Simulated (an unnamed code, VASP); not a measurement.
**MoS2: VASP beside the unnamed code**

```
Mo S
1.0
     1.47595    0.79751    6.08591
    -1.68705    0.84495    6.13336
    -0.06446   -1.91801    6.15072
Mo S
1 2
Direct
  0.00000 0.00000 0.00000
  0.74840 0.74840 0.74840
  0.58490 0.58490 0.58490
```

Change from the starting cell: equal xy, yz and zx shear strains of -3 %, crystal datasets.

Alike in both runs: task electric field gradients; functional PBEsol; k mesh 13 × 13 × 13; occupations fermi-dirac, width 0.05 eV; no spin polarisation.

```csv
,VASP,unnamed code
version,VASP 6.6.1,unnamed code
potentials or method,"VASP PAW PBE potentials, release 64 (Mo_sv, S), cutoff 520 eV","all-electron PAW with datasets made for the crystal, scalar-relativistic"
```

|  | VASP | unnamed code | unnamed code less VASP |
| --- | --- | --- | --- |
| pressure (GPa) | 4.7 | 4.8 | +0.05 |
| traceless stress, the component that is largest in VASP (GPa) | 5.05 | 5.06 | +0.015 |
| rms of the force components (eV/Å) | 0.621 | 0.623 | +0.0017 |
| size of Vzz on the site where it differs most (V/Å²) | 103.6 | 101.0 | -2.55 |

VASP's potentials were made for PBE, not for PBEsol. Atom by atom the forces differ by 0.002 eV/Å (rms over components). The unnamed code ran all-electron here, and VASP with PAW potentials.

How long it took:

|  | VASP | unnamed code |
| --- | --- | --- |
| wall time | not given | 5.8 min |
| run on | 4 cores (one MPI rank each) | 1 thread |
| processor | AMD EPYC 7R43 (Zen 3) | Intel Xeon Platinum 8488C (Sapphire Rapids) |
| launch command | `mpirun -np 4 vasp_std > vasp.out` | `dft run input.yaml --threads 1 --pin off --max-ram 6144MiB --backend cpu --events-out ev --progress --plain --runs-dir out` |

Each run was timed once on a shared host, so it is rough. A time includes anything else that the run computed. The unnamed code was a development build. These times show the scale of the cost.
